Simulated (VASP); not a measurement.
# NbP (I4_1md) in VASP: a series of runs

NbP is run at these levels: r2SCAN+D4; tasks: single point.

Everything below comes from runs of VASP 6.6.1. Logs are shortened: lines on timing, memory, paths and dates and some standing lists are left out, and cuts for length are marked.

### 1 The cell of the first run

Symmetry: I4_1md, No. 109, tetragonal system. Conventional cell: a = 3.333 Å, b = 3.333 Å, c = 11.426 Å, α = 90.00°, β = 90.00°, γ = 90.00°. Within 3.4 Å of Nb (site symmetry 2mm) lie 6 P at 2.53 to 2.54 Å and 8 Nb at 3.31 to 3.33 Å. P (site symmetry 2mm) has 6 Nb at 2.53 to 2.54 Å and 8 P at 3.31 to 3.33 Å within 3.4 Å.

### 2 Single point, r2SCAN+D4 (15.86 Å³/atom)

The input, POSCAR:

```
NbP
1.0
   -1.6662566433      1.6662566433      5.7129789652
    1.6662566433     -1.6662566433      5.7129789652
    1.6662566433      1.6662566433     -5.7129789652
Nb P
2 2
Direct
    0.4998781512      0.4998781512      0.0000000000
    0.2498781512      0.7498781512      0.5000000000
    0.0827504188      0.0827504188      0.0000000000
    0.8327504188      0.3327504188      0.5000000000
```

The input, INCAR.step1:

```
SYSTEM = NbP
ALGO = Normal
EDIFF = 1E-5
ENCUT = 550
GGA = PE
GGA_COMPAT = .False.
ISMEAR = 0
LASPH = .True.
LCHARG = .False.
LREAL = .False.
LWAVE = .True.
NBANDS = 26
NELM = 120
PREC = Accurate
SIGMA = 0.05
```

The input, INCAR.step2:

```
SYSTEM = NbP
ALGO = Normal
EDIFF = 1E-6
ENCUT = 550
GGA_COMPAT = .False.
ISIF = 2
ISMEAR = 0
ISTART = 1
IVDW = 13
LASPH = .True.
LCHARG = .False.
LMIXTAU = .True.
LREAL = .False.
LWAVE = .False.
METAGGA = R2SCAN
NBANDS = 26
NELM = 120
PREC = Accurate
SIGMA = 0.05
VDW_A1 = 0.51559235
VDW_A2 = 5.77342911
VDW_S6 = 1.0
VDW_S8 = 0.6018749
```

The input, KPOINTS:

```
k-points
0
Gamma
  10 10 10
  0 0 0
```

Potentials or basis: VASP PAW PBE potentials, release 64 (Nb_sv, P).

Command:

```console
> cat potpaw_PBE.64/Nb_sv/POTCAR potpaw_PBE.64/P/POTCAR > POTCAR
> cp INCAR.step1 INCAR
> mpirun -np 1 vasp_std > vasp.out
> cp INCAR.step2 INCAR
> mpirun -np 1 vasp_std > vasp.out
```

OUTCAR:

```text
SYSTEM = NbP
   EDIFF = 1E-6
   ENCUT = 550
   ISIF = 2
   ISMEAR = 0
   ISTART = 1
   IVDW = 13
   LASPH = .True.
   LREAL = .False.
   METAGGA = R2SCAN
   NELM = 120
   PREC = Accurate

 ion  position               nearest neighbor table
   1  0.500  0.500  0.000-   4 2.53   4 2.53   3 2.54   3 2.54   3 2.54   3 2.54
   2  0.250  0.750  0.500-   3 2.53   3 2.53   4 2.54   4 2.54   4 2.54   4 2.54
   3  0.083  0.083  0.000-   2 2.53   2 2.53   1 2.54   1 2.54   1 2.54   1 2.54
   4  0.833  0.333  0.500-   1 2.53   1 2.53   2 2.54   2 2.54   2 2.54   2 2.54

  LATTYP: Found a body centered tetragonal cell.
 ALAT       =     3.3325132866
 C/A-ratio  =     3.4286308704

  Lattice vectors:

 A1 = (  -1.6662566433,   1.6662566433,   5.7129789652)
 A2 = (   1.6662566433,  -1.6662566433,   5.7129789652)
 A3 = (   1.6662566433,   1.6662566433,  -5.7129789652)

Analysis of symmetry for initial positions (statically):
=====================================================================
 Subroutine PRICEL returns:
 Original cell was already a primitive cell.

 Routine SETGRP: Setting up the symmetry group for a
 body centered tetragonal supercell.

 Subroutine GETGRP returns: Found  8 space group operations
 (whereof  4 operations were pure point group operations)
 out of a pool of 16 trial point group operations.

The static configuration has the point symmetry C_2v.
 The point group associated with its full space group is C_4v.

Analysis of symmetry for dynamics (positions and initial velocities):
=====================================================================
 Subroutine PRICEL returns:
 Original cell was already a primitive cell.

 Routine SETGRP: Setting up the symmetry group for a
 body centered tetragonal supercell.

 Subroutine GETGRP returns: Found  8 space group operations
 (whereof  4 operations were pure point group operations)
 out of a pool of 16 trial point group operations.

The dynamic configuration has the point symmetry C_2v.
 The point group associated with its full space group is C_4v.

 Subroutine INISYM returns: Found  8 space group operations
 (whereof  4 operations are pure point group operations),
 and found     1 'primitive' translations

----------------------------------------------------------------------------------------

                                     Primitive cell

  volume of cell :      63.4463

  direct lattice vectors                    reciprocal lattice vectors
    -1.666256643  1.666256643  5.712978965     0.000000000  0.300073822  0.087520014
     1.666256643 -1.666256643  5.712978965     0.300073822  0.000000000  0.087520014
     1.666256643  1.666256643 -5.712978965     0.300073822  0.300073822  0.000000000

  length of vectors
     6.179882771  6.179882771  6.179882771     0.312576473  0.312576473  0.424368469

  position of ions in fractional coordinates (direct lattice)
     0.499878151  0.499878151  0.000000000
     0.249878151  0.749878151  0.500000000
     0.082750419  0.082750419  0.000000000
     0.832750419  0.332750419  0.500000000

  ion indices of the primitive-cell ions
   primitive index   ion index
                 1           1
                 2           2
                 3           3
                 4           4

----------------------------------------------------------------------------------------

 KPOINTS: k-points

Automatic generation of k-mesh.
 Grid dimensions read from file:
 generate k-points for:   10   10   10

 Generating k-lattice:

  Cartesian coordinates                     Fractional coordinates (reciprocal lattice)
     0.000000000  0.030007382  0.008752001     0.100000000  0.000000000  0.000000000
     0.030007382  0.000000000  0.008752001     0.000000000  0.100000000  0.000000000
     0.030007382  0.030007382  0.000000000     0.000000000  0.000000000  0.100000000

  Length of vectors
     0.031257647  0.031257647  0.042436847

  Shift w.r.t. Gamma in fractional coordinates (k-lattice)
     0.000000000  0.000000000  0.000000000

 Subroutine IBZKPT returns following result:
 ===========================================

 Found    102 irreducible k-points:

 Following reciprocal coordinates:
            Coordinates               Weight
  0.000000  0.000000  0.000000      1.000000
  0.100000  0.000000  0.000000      8.000000
  0.200000  0.000000  0.000000      8.000000
  0.300000  0.000000 -0.000000      8.000000
  0.400000  0.000000  0.000000      8.000000
  0.500000  0.000000  0.000000      4.000000
[... 16 lines left out ...]
  0.300000  0.300000 -0.000000      8.000000
  0.400000  0.300000 -0.000000     16.000000
 [... further k-points ...]
   k-points           NKPTS =    102   k-points in BZ     NKDIM =    102   number of bands    NBANDS=     26
   number of dos      NEDOS =    301   number of ions     NIONS =      4
   total plane-waves  NPLWV = 110592
   dimension x,y,z NGX =    48 NGY =   48 NGZ =   48
   dimension x,y,z NGXF=    96 NGYF=   96 NGZF=   96
   ions per type =               2   2
   NGX,Y,Z   is equivalent  to a cutoff of  12.91, 12.91, 12.91 a.u.
   NGXF,Y,Z  is equivalent  to a cutoff of  25.83, 25.83, 25.83 a.u.
 SYSTEM =  NbP
   PREC   = accura    normal or accurate (medium, high low for compatibility)
   ISTART =      1    job   : 0-new  1-cont  2-samecut
   ICHARG =      0    charge: 1-file 2-atom 10-const
   ISPIN  =      1    spin polarized calculation?
   LNONCOLLINEAR =      F non collinear calculations
   LSORBIT =      F    spin-orbit coupling
   LASPH  =      T    aspherical Exc in radial PAW
   ENCUT  =  550.0 eV  40.42 Ry    6.36 a.u.  11.82 11.82 11.82*2*pi/ulx,y,z
   NELM   =    120;   NELMIN=  2; NELMDL=  0     # of ELM steps
   EDIFF  = 0.1E-05   stopping-criterion for ELM
   LREAL  =      F    real-space projection
   EDIFFG = 0.1E-04   stopping-criterion for IOM
   NSW    =      0    number of steps for IOM
   IBRION =     -1    ionic relax: 0-MD 1-quasi-New 2-CG
   NFREE  =      0    steps in history (QN), initial steepest desc. (CG)
   ISIF   =      2    stress and relaxation
   ISYM   =      2    0-nonsym 1-usesym 2-fastsym
   POTIM  = 0.5000    time-step for ionic-motion
   TEBEG  =    0.0;   TEEND  =   0.0 temperature during run
   PSTRESS=    0.0 pullay stress
   NELECT =      36.0000    total number of electrons
   NUPDOWN=      -1.0000    fix difference up-down
   EMIN   =  10.00;   EMAX   =-10.00  energy-range for DOS
   EFERMI =   0.00;   METHOD = LEGACY
   ISMEAR =     0;   SIGMA  =   0.05  broadening in eV -4-tet -1-fermi 0-gaus
   EFERMI_NEDOS =   21; number of points for ismear=-14 and -15
   IALGO  =     38    algorithm
   IMIX   =      4    mixing-type and parameters
     AMIX     =   0.40;   BMIX     =  1.00
     AMIX_MAG =   1.60;   BMIX_MAG =  1.00
  volume/ion in A,a.u.               =      15.86       107.04
  Fermi-wavevector in a.u.,A,eV,Ry     =   1.355315  2.561174 24.992247  1.836878
  Thomas-Fermi vector in A             =   2.482413
   LORBIT       =      0    0 simple, 1 ext, 2 COOP (PROOUT), +10 PAW based schemes
   METAGGA = R2SCAN    functional components
   LHFCALC =     F    Hartree Fock is set to
   AEXX    =    0.0000 exact exchange contribution
   IVDW    =    13    specifies the selected vdW correction
   LEPSILON=     F    determine dielectric tensor
   LRPA    =     F    only Hartree local field effects (RPA)
 non-spin polarized calculation
 Gauss-broadening in eV      SIGMA  =   0.05
  energy-cutoff  :      550.00
  volume of cell :       63.45
 maximum number of plane-waves:      1882
   NGX = 23   NGY = 23   NGZ = 23

 number of electron      36.0000000 magnetization

 Free energy of the ion-electron system (eV)
  ---------------------------------------------------
  ext. energy  EPLUGINS =         0.00000000
  ---------------------------------------------------
  free energy    TOTEN  =       -72.05060886 eV

  energy without entropy =      -72.04968593  energy(sigma->0) =      -72.05014740

 E-fermi :  10.7849     XC(G=0): -12.9224

 val. band max:       10.7833981698   @ k =  -0.3000   0.5000   0.3000
 cond. band min:      10.8125378898   @ k =  -0.1000   0.5000   0.1000
 fundamental gap:      0.0291397199
 Fermi energy:        10.7848521753

 k-point     1 :       0.0000    0.0000    0.0000
  band No.  band energies     occupation
      1     -45.9969      2.00000
      2     -45.9530      2.00000
      3     -21.5858      2.00000
      4     -21.3470      2.00000
      5     -21.3470      2.00000
      6     -21.1980      2.00000
[... 18 lines left out ...]
     25      15.1287      0.00000
     26      15.1287      0.00000

 k-point     2 :       0.1000    0.0000    0.0000
  band No.  band energies     occupation
      1     -45.9942      2.00000
      2     -45.9519      2.00000
      3     -21.5754      2.00000
      4     -21.3770      2.00000
      5     -21.3446      2.00000
      6     -21.2281      2.00000
[... 18 lines left out ...]
     25      15.2086      0.00000
     26      15.6189      0.00000

 k-point     3 :       0.2000    0.0000    0.0000
  band No.  band energies     occupation
      1     -45.9867      2.00000
      2     -45.9491      2.00000
      3     -21.5528      2.00000
      4     -21.4490      2.00000
      5     -21.3382      2.00000
      6     -21.3000      2.00000
[... 18 lines left out ...]
     25      15.7177      0.00000
     26      16.5985      0.00000

 k-point     4 :       0.3000    0.0000   -0.0000
  band No.  band energies     occupation
      1     -45.9770      2.00000
      2     -45.9462      2.00000
      3     -21.5806      2.00000
      4     -21.4838      2.00000
      5     -21.3769      2.00000
      6     -21.3302      2.00000
[... 18 lines left out ...]
     25      15.8337      0.00000
     26      17.3504      0.00000
[... 496 lines left out ...]
      1     -45.9785      2.00000
      2     -45.9434      2.00000
      3     -21.5363      2.00000
      4     -21.4537      2.00000
      5     -21.4196      2.00000
      6     -21.2984      2.00000
[... 18 lines left out ...]
     25      15.3887      0.00000
     26      16.6903      0.00000

 k-point    23 :       0.3000    0.3000   -0.0000
  band No.  band energies     occupation
      1     -45.9560      2.00000
      2     -45.9411      2.00000
      3     -21.5454      2.00000
      4     -21.5449      2.00000
      5     -21.4110      2.00000
      6     -21.3678      2.00000
[... 18 lines left out ...]
     25      16.2098      0.00000
     26      16.6349      0.00000

 k-point    24 :       0.4000    0.3000   -0.0000
  band No.  band energies     occupation
      1     -45.9486      2.00000
      2     -45.9385      2.00000
      3     -21.6149      2.00000
      4     -21.5336      2.00000
      5     -21.4404      2.00000
      6     -21.3756      2.00000
[... 18 lines left out ...]
     25      16.2833      0.00000
     26      16.7423      0.00000

 [... further k-points ...]

------------------------ aborting loop because EDIFF is reached ----------------------------------------

  DFT-D4 for vdW energy calculation

  Edisp (eV):   -0.59875

  FORCE on cell =-STRESS in cart. coord.  units (eV):
  Direction    XX          YY          ZZ          XY          YZ          ZX
  --------------------------------------------------------------------------------------
  -------------------------------------------------------------------------------------
  Total      -0.18494    -0.18494    -0.11627     0.00000     0.00000     0.00000
  in kB      -4.67019    -4.67019    -2.93620     0.00000     0.00000     0.00000
  external pressure =       -4.09 kB  Pullay stress =        0.00 kB

 VOLUME and BASIS-vectors are now :
 -----------------------------------------------------------------------------
  energy-cutoff  :      550.00
  volume of cell :       63.45
      direct lattice vectors                 reciprocal lattice vectors
    -1.666256643  1.666256643  5.712978965     0.000000000  0.300073822  0.087520014
     1.666256643 -1.666256643  5.712978965     0.300073822  0.000000000  0.087520014
     1.666256643  1.666256643 -5.712978965     0.300073822  0.300073822  0.000000000

 POSITION                                       TOTAL-FORCE (eV/Angst)
 -----------------------------------------------------------------------------------
      0.00000      0.00000      5.71159        -0.000000     -0.000000     -0.004506
      1.66626     -0.00000      2.85510         0.000000      0.000000     -0.004506
      0.00000      0.00000      0.94550         0.000000      0.000000      0.004506
      0.00000      1.66626      3.80199         0.000000      0.000000      0.004506
 -----------------------------------------------------------------------------------
    total drift:                                0.000000      0.000000      0.000323

  FREE ENERGIE OF THE ION-ELECTRON SYSTEM (eV)
  ---------------------------------------------------
  free  energy   TOTEN  =       -72.6493545953 eV

  energy  without entropy=      -72.6484316640  energy(sigma->0) =      -72.64889313
```

Run time: 46 min. Hardware: 1 thread of Oxide Virtual Turin-like, shared host; peak memory 0.41 GiB.

What came out:

- Free energy: -72.6494 eV
- Pressure: -0.4 GPa
- Largest force: 0.005 eV/Å
- Band gap on the k mesh: zero (bands 18 and 19 overlap by 0.14 eV)
- Dispersion energy per atom: -0.150 eV

Forces on the atoms (eV/Å):
```
Nb   0.000  0.000 -0.005
Nb   0.000  0.000 -0.005
P    0.000  0.000  0.005
P    0.000  0.000  0.005
```

Levels at points of the mesh, in eV from the Fermi level:
```csv
k point,band 15,band 16,band 17,band 18,band 19,band 20,band 21,band 22
"(0.00, 0.00, 0.00)",-2.27,-1.82,-1.49,-1.49,0.89,1.71,2.85,3.34
"(0.50, 0.00, 0.00)",-2.52,-2.04,-1.62,-0.17,0.09,1.41,2.65,2.86
"(0.50, 0.50, 0.00)",-3.10,-3.10,-0.52,-0.52,3.21,3.21,3.29,3.29
"(0.50, 0.50, 0.50)",-2.81,-2.81,-0.64,-0.64,1.27,1.27,2.48,2.48
```

Caveat: the PAW data sets were made with another functional, which shifts forces and pressure a little.

### 3 Single point, r2SCAN+D4

This run uses another cell than the first one, of 16.10 Å³/atom.

The input, POSCAR:

```
NbP
1.0
   -1.6729419900      1.6729419900      5.7537157199
    1.6729419900     -1.6729419900      5.7537157199
    1.6729419900      1.6729419900     -5.7537157199
Nb P
2 2
Direct
    0.4997777931      0.4997777931      0.0000000000
    0.2497777931      0.7497777931      0.5000000000
    0.0828507769      0.0828507769      0.0000000000
    0.8328507769      0.3328507769      0.5000000000
```

The input, INCAR.step1:

```
PREC = Accurate ; ENCUT = 550
ISMEAR = 0 ; SIGMA = 0.05
LREAL = False ; LASPH = True
NELM = 120 ; NBANDS = 26
GGA = PE ; ALGO = Normal
EDIFF = 1E-5 ; LWAVE = True
LCHARG = False ; GGA_COMPAT = False
```

The input, INCAR.step2:

```
PREC = Accurate ; ENCUT = 550
EDIFF = 1E-6 ; ISMEAR = 0
SIGMA = 0.05 ; LREAL = False
LASPH = True ; NELM = 120
ALGO = Normal ; ISIF = 2
LWAVE = False ; LCHARG = False
METAGGA = R2SCAN ; LMIXTAU = True
IVDW = 13 ; VDW_S6 = 1.0
VDW_S8 = 0.6018749 ; VDW_A1 = 0.51559235
VDW_A2 = 5.77342911 ; NBANDS = 26
ISTART = 1 ; GGA_COMPAT = False
```

The input, KPOINTS:

```
regular mesh
0
Gamma
  10 10 10
```

Potentials or basis: VASP PAW PBE potentials, release 64 (Nb_sv, P).

Command:

```console
> cat potpaw_PBE.64/Nb_sv/POTCAR potpaw_PBE.64/P/POTCAR > POTCAR
> cp INCAR.step1 INCAR
> mpirun -np 1 vasp_std > vasp.out
> cp INCAR.step2 INCAR
> mpirun -np 1 vasp_std > vasp.out
```

It took 45 min on 1 thread of Oxide Virtual Turin-like, shared host; peak memory 0.42 GiB.

The run converged. Its results:

* Free energy: -72.6385 eV
* Pressure: -3.3 GPa
* Band gap on the k mesh: zero (bands 18 and 19 overlap by 0.12 eV)
* Dispersion energy per atom: -0.148 eV

Forces on the atoms (eV/Å):
```
Nb   0.000  0.000  0.002
Nb   0.000  0.000  0.002
P    0.000  0.000 -0.002
P    0.000  0.000 -0.002
```

Stress tensor (GPa, compression positive):
```
-3.28  0.00  0.00
 0.00 -3.28  0.00
 0.00  0.00 -3.20
```

Levels at points of the mesh, in eV from the Fermi level:
```
           k point  band 16  band 17  band 18  band 19  band 20  band 21
(0.00, 0.00, 0.00)    -1.81    -1.48    -1.48     0.89     1.68     2.78
(0.50, 0.00, 0.00)    -2.04    -1.60    -0.19     0.10     1.39     2.58
(0.50, 0.50, 0.00)    -3.09    -0.51    -0.51     3.14     3.14     3.22
(0.50, 0.50, 0.50)    -2.75    -0.65    -0.65     1.26     1.26     2.42
```

Caveat: the cell stands under tension; the PAW data sets were made with another functional, which shifts forces and pressure a little.

The gap in the log of VASP goes by the Fermi energy; the results here count the filled bands.